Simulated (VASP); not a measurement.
A run of VASP 6.6.1:

File POSCAR:

```
LiCl
1.0
    0.0000000000      2.5560252063      2.5560252063
    2.5560252063      0.0000000000      2.5560252063
    2.5560252063      2.5560252063      0.0000000000
Li Cl
1 1
Direct
    0.0000000000      0.0000000000      0.0000000000
    0.5000000000      0.5000000000      0.5000000000
```

Contents of INCAR.step1:

```
ALGO = Normal
EDIFF = 1E-5
ENCUT = 970
GGA = PE
GGA_COMPAT = F
ISMEAR = 0
ISYM = -1
LASPH = T
LCHARG = F
LREAL = F
LWAVE = T
NBANDS = 12
NELM = 120
PREC = Accurate
SIGMA = 0.01
```

Contents of INCAR.step2:

```
ALGO = Normal
EDIFF = 1E-6
ENCUT = 970
GGA_COMPAT = F
ISIF = 2
ISMEAR = 0
ISTART = 1
ISYM = -1
LASPH = T
LCHARG = F
LMIXTAU = T
LREAL = F
LWAVE = F
METAGGA = R2SCAN
NBANDS = 12
NELM = 120
PREC = Accurate
SIGMA = 0.01
```

File KPOINTS:

```
explicit points
108
Reciprocal
  0.00000000   0.00000000   0.08333333 2
  0.00000000   0.00000000   0.25000000 2
  0.00000000   0.00000000   0.41666667 2
  0.00000000   0.16666667   0.08333333 2
  0.00000000   0.16666667   0.25000000 2
  0.00000000   0.16666667   0.41666667 2
  0.00000000   0.16666667   0.58333333 2
  0.00000000   0.16666667   0.75000000 2
  0.00000000   0.16666667   0.91666667 2
  0.00000000   0.33333333   0.08333333 2
  0.00000000   0.33333333   0.25000000 2
  0.00000000   0.33333333   0.41666667 2
  0.00000000   0.33333333   0.58333333 2
  0.00000000   0.33333333   0.75000000 2
  0.00000000   0.33333333   0.91666667 2
  0.00000000   0.50000000   0.08333333 2
  0.00000000   0.50000000   0.25000000 2
  0.00000000   0.50000000   0.41666667 2
  0.16666667   0.00000000   0.08333333 2
  0.16666667   0.00000000   0.25000000 2
  0.16666667   0.00000000   0.41666667 2
  0.16666667   0.00000000   0.58333333 2
  0.16666667   0.00000000   0.75000000 2
  0.16666667   0.00000000   0.91666667 2
  0.16666667   0.16666667   0.08333333 2
  0.16666667   0.16666667   0.25000000 2
  0.16666667   0.16666667   0.41666667 2
  0.16666667   0.16666667   0.58333333 2
  0.16666667   0.16666667   0.75000000 2
  0.16666667   0.16666667   0.91666667 2
  0.16666667   0.33333333   0.08333333 2
  0.16666667   0.33333333   0.25000000 2
  0.16666667   0.33333333   0.41666667 2
  0.16666667   0.33333333   0.58333333 2
  0.16666667   0.33333333   0.75000000 2
  0.16666667   0.33333333   0.91666667 2
  0.16666667   0.50000000   0.08333333 2
  0.16666667   0.50000000   0.25000000 2
  0.16666667   0.50000000   0.41666667 2
  0.16666667   0.50000000   0.58333333 2
  0.16666667   0.50000000   0.75000000 2
  0.16666667   0.50000000   0.91666667 2
  0.16666667   0.66666667   0.08333333 2
  0.16666667   0.66666667   0.25000000 2
  0.16666667   0.66666667   0.41666667 2
  0.16666667   0.66666667   0.58333333 2
  0.16666667   0.66666667   0.75000000 2
  0.16666667   0.66666667   0.91666667 2
  0.16666667   0.83333333   0.08333333 2
  0.16666667   0.83333333   0.25000000 2
  0.16666667   0.83333333   0.41666667 2
  0.16666667   0.83333333   0.58333333 2
  0.16666667   0.83333333   0.75000000 2
  0.16666667   0.83333333   0.91666667 2
  0.33333333   0.00000000   0.08333333 2
  0.33333333   0.00000000   0.25000000 2
  0.33333333   0.00000000   0.41666667 2
  0.33333333   0.00000000   0.58333333 2
  0.33333333   0.00000000   0.75000000 2
  0.33333333   0.00000000   0.91666667 2
  0.33333333   0.16666667   0.08333333 2
  0.33333333   0.16666667   0.25000000 2
  0.33333333   0.16666667   0.41666667 2
  0.33333333   0.16666667   0.58333333 2
  0.33333333   0.16666667   0.75000000 2
  0.33333333   0.16666667   0.91666667 2
  0.33333333   0.33333333   0.08333333 2
  0.33333333   0.33333333   0.25000000 2
  0.33333333   0.33333333   0.41666667 2
  0.33333333   0.33333333   0.58333333 2
  0.33333333   0.33333333   0.75000000 2
  0.33333333   0.33333333   0.91666667 2
  0.33333333   0.50000000   0.08333333 2
  0.33333333   0.50000000   0.25000000 2
  0.33333333   0.50000000   0.41666667 2
  0.33333333   0.50000000   0.58333333 2
  0.33333333   0.50000000   0.75000000 2
  0.33333333   0.50000000   0.91666667 2
  0.33333333   0.66666667   0.08333333 2
  0.33333333   0.66666667   0.25000000 2
  0.33333333   0.66666667   0.41666667 2
  0.33333333   0.66666667   0.58333333 2
  0.33333333   0.66666667   0.75000000 2
  0.33333333   0.66666667   0.91666667 2
  0.33333333   0.83333333   0.08333333 2
  0.33333333   0.83333333   0.25000000 2
  0.33333333   0.83333333   0.41666667 2
  0.33333333   0.83333333   0.58333333 2
  0.33333333   0.83333333   0.75000000 2
  0.33333333   0.83333333   0.91666667 2
  0.50000000   0.00000000   0.08333333 2
  0.50000000   0.00000000   0.25000000 2
  0.50000000   0.00000000   0.41666667 2
  0.50000000   0.16666667   0.08333333 2
  0.50000000   0.16666667   0.25000000 2
  0.50000000   0.16666667   0.41666667 2
  0.50000000   0.16666667   0.58333333 2
  0.50000000   0.16666667   0.75000000 2
  0.50000000   0.16666667   0.91666667 2
  0.50000000   0.33333333   0.08333333 2
  0.50000000   0.33333333   0.25000000 2
  0.50000000   0.33333333   0.41666667 2
  0.50000000   0.33333333   0.58333333 2
  0.50000000   0.33333333   0.75000000 2
  0.50000000   0.33333333   0.91666667 2
  0.50000000   0.50000000   0.08333333 2
  0.50000000   0.50000000   0.25000000 2
  0.50000000   0.50000000   0.41666667 2
```

Potentials or basis: VASP PAW PBE potentials, release 64 (Li_sv, Cl).

Command:

```sh
$ cat potpaw_PBE.64/Li_sv/POTCAR potpaw_PBE.64/Cl/POTCAR > POTCAR
$ cp INCAR.step1 INCAR
$ mpirun -np 1 vasp_std > vasp.out
$ cp INCAR.step2 INCAR
$ mpirun -np 1 vasp_std > vasp.out
```

Hardware: 1 thread of Intel(R) Xeon(R) Platinum 8259CL CPU @ 2.50GHz (Skylake/Cascade Lake), on a shared host.

Question: How long does it take, and how much memory?

Answer: It took 5.8 min on 1 thread of Intel(R) Xeon(R) Platinum 8259CL CPU @ 2.50GHz (Skylake/Cascade Lake), with other jobs on the host, peak memory 0.31 GiB. Counts: k points 108.
